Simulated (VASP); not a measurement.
# SiO2 (Cc) in VASP: relaxation of cell and atoms with PBE

Aim: the relaxation of cell and atoms of SiO2 with PBE.

Program: VASP 6.6.1. These are calculated values, not measurements. Logs are shortened: lines on timing, memory, paths and dates and some standing lists are left out, and cuts for length are marked.

## Step 1: The cell of the first run

Symmetry: Cc, No. 9, monoclinic system. The conventional cell has a = 8.741 Å, b = 5.147 Å, c = 8.838 Å, α = 90.00°, β = 108.98°, γ = 90.00°. Within 2.2 Å of Si (site symmetry 1) lie 4 O at 1.62 to 1.63 Å. Si (site symmetry 1) has 4 O at 1.62 to 1.63 Å within 2.2 Å. Within 2.2 Å of O (site symmetry 1) lie 2 Si at 1.62 Å. Within 2.2 Å of O (site symmetry 1) lie 2 Si at 1.62 to 1.63 Å. Within 2.2 Å of O (site symmetry 1) lie 2 Si at 1.62 Å. Within 2.2 Å of O (site symmetry 1) lie 2 Si at 1.63 Å.

## Step 2: Relaxation of cell and atoms, PBE

File INCAR:

```
  ALGO = Normal
  EDIFF = 1E-7
  EDIFFG = -0.01
  ENCUT = 600
  GGA = PE
  GGA_COMPAT = F
  IBRION = 2
  ISIF = 3
  ISMEAR = 0
  LASPH = T
  LCHARG = F
  LREAL = F
  LWAVE = F
  NELM = 120
  NELMIN = 4
  NSW = 100
  PREC = Accurate
  SIGMA = 0.02
```

File KPOINTS:

```
k-points
0
Gamma
  6 6 4
```

File POSCAR:

```
SiO2
1.0
    4.3705683303     -2.5737406096      0.0000000000
    4.3705683303      2.5737406096      0.0000000000
   -2.8752752760      0.0000000000      8.3576395023
Si O
4 8
Direct
    0.6484358233      0.1015878303      0.3758797820
    0.1015878303      0.6484358233      0.8758797820
    0.2680791679      0.7311138048      0.2506862643
    0.7311138048      0.2680791679      0.7506862643
    0.5014216647      0.3823011232      0.2777017965
    0.8269514916      0.9455250554      0.8020507557
    0.2202562361      0.7482174839      0.0635750141
    0.7482174839      0.2202562361      0.5635750141
    0.4053262683      0.9686747018      0.3593058403
    0.9686747018      0.4053262683      0.8593058403
    0.9455250554      0.8269514916      0.3020507557
    0.3823011232      0.5014216647      0.7777017965
```

Potentials or basis: VASP PAW PBE potentials, release 64 (Si, O).

The run is started by

```
> cat potpaw_PBE.64/Si/POTCAR potpaw_PBE.64/O/POTCAR > POTCAR
> mpirun -np 1 vasp_std > vasp.out
```

OUTCAR:

```text
EDIFF = 1E-7
   EDIFFG = -0.01
   ENCUT = 600
   GGA = PE
   IBRION = 2
   ISIF = 3
   ISMEAR = 0
   LASPH = T
   LREAL = F
   NELM = 120
   NELMIN = 4
   NSW = 100
   PREC = Accurate

 ion  position               nearest neighbor table
   1  0.648  0.102  0.376-   8 1.62   5 1.62  11 1.63   9 1.63   3 3.10   3 3.11   4 3.14
   2  0.102  0.648  0.876-   7 1.62  12 1.62   6 1.63  10 1.63   4 3.10   4 3.11   3 3.14
   3  0.268  0.731  0.251-   5 1.62   7 1.62  11 1.62   9 1.63   1 3.10   1 3.11   2 3.14
   4  0.731  0.268  0.751-  12 1.62   8 1.62   6 1.62  10 1.63   2 3.10   2 3.11   1 3.14
   5  0.501  0.382  0.278-   3 1.62   1 1.62
   6  0.827  0.946  0.802-   4 1.62   2 1.63
   7  0.220  0.748  0.064-   2 1.62   3 1.62
   8  0.748  0.220  0.564-   1 1.62   4 1.62
   9  0.405  0.969  0.359-   1 1.63   3 1.63
  10  0.969  0.405  0.859-   2 1.63   4 1.63
  11  0.946  0.827  0.302-   3 1.62   1 1.63
  12  0.382  0.501  0.778-   4 1.62   2 1.62

  LATTYP: Found a base centered monoclinic cell.
 ALAT       =     8.7411366606
 B/A-ratio  =     0.5888800758
 C/A-ratio  =     1.0111272847
 COS(beta)  =    -0.3253161995

  Lattice vectors:

 A1 = (   4.3705683303,  -2.5737406096,   0.0000000000)
 A2 = (   4.3705683303,   2.5737406096,   0.0000000000)
 A3 = (  -2.8752752760,   0.0000000000,   8.3576395023)

Analysis of symmetry for initial positions (statically):
=====================================================================
 Subroutine PRICEL returns:
 Original cell was already a primitive cell.

 Routine SETGRP: Setting up the symmetry group for a
 base centered monoclinic supercell.

 Subroutine GETGRP returns: Found  2 space group operations
 (whereof  1 operations were pure point group operations)
 out of a pool of  4 trial point group operations.

The static configuration has the point symmetry C_1 .
 The point group associated with its full space group is C_1h.

Analysis of symmetry for dynamics (positions and initial velocities):
=====================================================================
 Subroutine PRICEL returns:
 Original cell was already a primitive cell.

 Routine SETGRP: Setting up the symmetry group for a
 base centered monoclinic supercell.

 Subroutine GETGRP returns: Found  2 space group operations
 (whereof  1 operations were pure point group operations)
 out of a pool of  4 trial point group operations.

The dynamic configuration has the point symmetry C_1 .
 The point group associated with its full space group is C_1h.

 Subroutine INISYM returns: Found  2 space group operations
 (whereof  1 operations are pure point group operations),
 and found     1 'primitive' translations

----------------------------------------------------------------------------------------

                                     Primitive cell

  volume of cell :     188.0253

  direct lattice vectors                    reciprocal lattice vectors
     4.370568330 -2.573740610  0.000000000     0.114401598 -0.194269771  0.039357535
     4.370568330  2.573740610  0.000000000     0.114401598  0.194269771  0.039357535
    -2.875275276  0.000000000  8.357639502     0.000000000  0.000000000  0.119651009

  length of vectors
     5.072081255  5.072081255  8.838401777     0.228861279  0.228861279  0.119651009

  position of ions in fractional coordinates (direct lattice)
     0.648435823  0.101587830  0.375879782
     0.101587830  0.648435823  0.875879782
     0.268079168  0.731113805  0.250686264
     0.731113805  0.268079168  0.750686264
     0.501421665  0.382301123  0.277701796
     0.826951492  0.945525055  0.802050756
     0.220256236  0.748217484  0.063575014
     0.748217484  0.220256236  0.563575014
     0.405326268  0.968674702  0.359305840
     0.968674702  0.405326268  0.859305840
     0.945525055  0.826951492  0.302050756
     0.382301123  0.501421665  0.777701796

  ion indices of the primitive-cell ions
   primitive index   ion index
                 1           1
                 2           2
                 3           3
                 4           4
                 5           5
                 6           6
                 7           7
                 8           8
                 9           9
                10          10
                11          11
                12          12

----------------------------------------------------------------------------------------

 KPOINTS: k-points

Automatic generation of k-mesh.
 Grid dimensions read from file:
 generate k-points for:    6    6    4

 Generating k-lattice:

  Cartesian coordinates                     Fractional coordinates (reciprocal lattice)
     0.019066933 -0.032378295  0.006559589     0.166666667  0.000000000  0.000000000
     0.019066933  0.032378295  0.006559589     0.000000000  0.166666667  0.000000000
     0.000000000  0.000000000  0.029912752     0.000000000  0.000000000  0.250000000

  Length of vectors
     0.038143547  0.038143547  0.029912752

  Shift w.r.t. Gamma in fractional coordinates (k-lattice)
     0.000000000  0.000000000  0.000000000

 Subroutine IBZKPT returns following result:
 ===========================================

 Found     47 irreducible k-points:

 Following reciprocal coordinates:
            Coordinates               Weight
  0.000000  0.000000  0.000000      1.000000
  0.166667  0.000000 -0.000000      4.000000
  0.333333 -0.000000 -0.000000      4.000000
  0.500000  0.000000  0.000000      2.000000
  0.166667  0.166667 -0.000000      2.000000
  0.333333  0.166667 -0.000000      4.000000
[... 16 lines left out ...]
 -0.333333  0.166667  0.250000      4.000000
 -0.166667  0.166667  0.250000      4.000000
 [... further k-points ...]
   k-points           NKPTS =     47   k-points in BZ     NKDIM =     47   number of bands    NBANDS=     39
   number of dos      NEDOS =    301   number of ions     NIONS =     12
   total plane-waves  NPLWV = 127008
   dimension x,y,z NGX =    42 NGY =   42 NGZ =   72
   dimension x,y,z NGXF=    84 NGYF=   84 NGZF=  144
   ions per type =               4   8
   NGX,Y,Z   is equivalent  to a cutoff of  13.77, 13.77, 13.54 a.u.
   NGXF,Y,Z  is equivalent  to a cutoff of  27.53, 27.53, 27.09 a.u.
 SYSTEM =  unknown system
   PREC   = accura    normal or accurate (medium, high low for compatibility)
   ISTART =      0    job   : 0-new  1-cont  2-samecut
   ICHARG =      2    charge: 1-file 2-atom 10-const
   ISPIN  =      1    spin polarized calculation?
   LNONCOLLINEAR =      F non collinear calculations
   LSORBIT =      F    spin-orbit coupling
   LASPH  =      T    aspherical Exc in radial PAW
   ENCUT  =  600.0 eV  44.10 Ry    6.64 a.u.  10.13 10.13 17.65*2*pi/ulx,y,z
   NELM   =    120;   NELMIN=  4; NELMDL= -5     # of ELM steps
   EDIFF  = 0.1E-06   stopping-criterion for ELM
   LREAL  =      F    real-space projection
   EDIFFG = -.1E-01   stopping-criterion for IOM
   NSW    =    100    number of steps for IOM
   IBRION =      2    ionic relax: 0-MD 1-quasi-New 2-CG
   NFREE  =      1    steps in history (QN), initial steepest desc. (CG)
   ISIF   =      3    stress and relaxation
   ISYM   =      2    0-nonsym 1-usesym 2-fastsym
   POTIM  = 0.5000    time-step for ionic-motion
   TEBEG  =    0.0;   TEEND  =   0.0 temperature during run
   PSTRESS=    0.0 pullay stress
   NELECT =      64.0000    total number of electrons
   NUPDOWN=      -1.0000    fix difference up-down
   EMIN   =  10.00;   EMAX   =-10.00  energy-range for DOS
   EFERMI =   0.00;   METHOD = LEGACY
   ISMEAR =     0;   SIGMA  =   0.02  broadening in eV -4-tet -1-fermi 0-gaus
   EFERMI_NEDOS =   21; number of points for ismear=-14 and -15
   IALGO  =     38    algorithm
   IMIX   =      4    mixing-type and parameters
     AMIX     =   0.40;   BMIX     =  1.00
     AMIX_MAG =   1.60;   BMIX_MAG =  1.00
  volume/ion in A,a.u.               =      15.67       105.74
  Fermi-wavevector in a.u.,A,eV,Ry     =   1.143043  2.160039 17.776667  1.306548
  Thomas-Fermi vector in A             =   2.279740
   LORBIT       =      0    0 simple, 1 ext, 2 COOP (PROOUT), +10 PAW based schemes
   GGA     = PE    functional components
   LHFCALC =     F    Hartree Fock is set to
   AEXX    =    0.0000 exact exchange contribution
   IVDW    =     0    specifies the selected vdW correction
   LEPSILON=     F    determine dielectric tensor
   LRPA    =     F    only Hartree local field effects (RPA)
 conjugate gradient relaxation of ions
 non-spin polarized calculation
 Gauss-broadening in eV      SIGMA  =   0.02
  energy-cutoff  :      600.00
  volume of cell :      188.03
 maximum number of plane-waves:      6302
 NGX is ok and might be reduce to    42
   NGX = 21   NGY = 21   NGZ = 35

 number of electron      64.0000004 magnetization

 Free energy of the ion-electron system (eV)
  ---------------------------------------------------
  ext. energy  EPLUGINS =         0.00000000
  ---------------------------------------------------
  free energy    TOTEN  =       -95.00342112 eV

  energy without entropy =      -95.00342112  energy(sigma->0) =      -95.00342112

 E-fermi :  -0.3855     XC(G=0):  -7.9553

 val. band max:       -0.5197764610   @ k =   0.5000   0.5000   0.0000
 cond. band min:       5.0382611112   @ k =   0.0000   0.0000   0.0000
 fundamental gap:      5.5580375723
 Fermi energy:        -0.3855380869

 k-point     1 :       0.0000    0.0000    0.0000
  band No.  band energies     occupation
      1     -19.7934      2.00000
      2     -19.3765      2.00000
      3     -18.4192      2.00000
      4     -17.8116      2.00000
      5     -17.8052      2.00000
      6     -17.7964      2.00000
[... 31 lines left out ...]
     38       9.1949      0.00000
     39       9.3689      0.00000
[... 964 lines left out ...]
     38       9.0326      0.00000
     39       9.3234      0.00000

 [... further k-points ...]

------------------------ aborting loop because EDIFF is reached ----------------------------------------

  FORCE on cell =-STRESS in cart. coord.  units (eV):
  Direction    XX          YY          ZZ          XY          YZ          ZX
  --------------------------------------------------------------------------------------
  -------------------------------------------------------------------------------------
  Total       -0.0712681     -0.0265600     -0.0571398      0.0000000      0.0000000      0.0156776
  in kB       -0.6072809     -0.2263201     -0.4868924      0.0000000      0.0000000      0.1335899
  external PRESSURE =      -0.4401645 kB  Pullay stress =       0.0000000 kB

 VOLUME and BASIS-vectors are now :
 -----------------------------------------------------------------------------
  energy-cutoff  :      600.00
  volume of cell :      188.03
      direct lattice vectors                 reciprocal lattice vectors
     4.370568330 -2.573740610  0.000000000     0.114401598 -0.194269771  0.039357535
     4.370568330  2.573740610  0.000000000     0.114401598  0.194269771  0.039357535
    -2.875275276  0.000000000  8.357639502     0.000000000  0.000000000  0.119651009

 POSITION                                       TOTAL-FORCE (eV/Angst)
 -----------------------------------------------------------------------------------
      2.19727     -1.40744      3.14147         0.002069     -0.000397      0.002235
      0.75963      1.40744      7.32029         0.002069      0.000397      0.002235
      3.64625      1.19173      2.09515         0.000505     -0.009371     -0.002582
      2.20861     -1.19173      6.27397         0.000505      0.009371     -0.002582
      3.06390     -0.30659      2.32093         0.000542      0.000477     -0.000489
      5.44061      0.30518      6.70325        -0.001945      0.002178      0.001291
      4.04998      1.35884      0.53134        -0.000737      0.001454     -0.001011
      2.61235     -1.35884      4.71016        -0.000737     -0.001454     -0.001011
      4.97206      1.44991      3.00295        -0.000435     -0.000541      0.000556
      3.53442     -1.44991      7.18177        -0.000435      0.000541      0.000556
      6.87825     -0.30518      2.52443        -0.001945     -0.002178      0.001291
      1.62626      0.30659      6.49975         0.000542     -0.000477     -0.000489
 -----------------------------------------------------------------------------------
    total drift:                                0.001399      0.000000      0.000203

  FREE ENERGIE OF THE ION-ELECTRON SYSTEM (eV)
  ---------------------------------------------------
  free  energy   TOTEN  =       -95.0034211246 eV

  energy  without entropy=      -95.0034211246  energy(sigma->0) =      -95.00342112

 reached required accuracy - stopping structural energy minimisation
```

Wall time 10 min (1 thread of Oxide Virtual Turin-like, shared host); peak memory 0.5 GiB.

Results:

```yaml
Free_energy: -95.0034 eV
Pressure_after_relaxing: 0.0 GPa
Largest_force_after_relaxing: 0.010 eV/Å
Band_gap_on_the_k_mesh: 5.56 eV (least direct gap 5.60 eV)
```

Forces in eV/Å, atoms in the order of the input:
```
Si   0.002  0.000  0.002
Si   0.002  0.000  0.002
Si   0.001 -0.009 -0.003
Si   0.001  0.009 -0.003
O    0.001  0.000  0.000
O   -0.002  0.002  0.001
O   -0.001  0.001 -0.001
O   -0.001 -0.001 -0.001
O    0.000 -0.001  0.001
O    0.000  0.001  0.001
O   -0.002 -0.002  0.001
O    0.001  0.000  0.000
```

Final structure:
```
Si O
1.0
     4.37057   -2.57374    0.00000
     4.37057    2.57374    0.00000
    -2.87528    0.00000    8.35764
Si O
4 8
Direct
  0.64844 0.10159 0.37588
  0.10159 0.64844 0.87588
  0.26808 0.73111 0.25069
  0.73111 0.26808 0.75069
  0.50142 0.38230 0.27770
  0.82695 0.94553 0.80205
  0.22026 0.74822 0.06358
  0.74822 0.22026 0.56358
  0.40533 0.96867 0.35931
  0.96867 0.40533 0.85931
  0.94553 0.82695 0.30205
  0.38230 0.50142 0.77770
```

Caveat: the relaxation stopped at its first step, so nothing moved. A k mesh can miss the band edges.
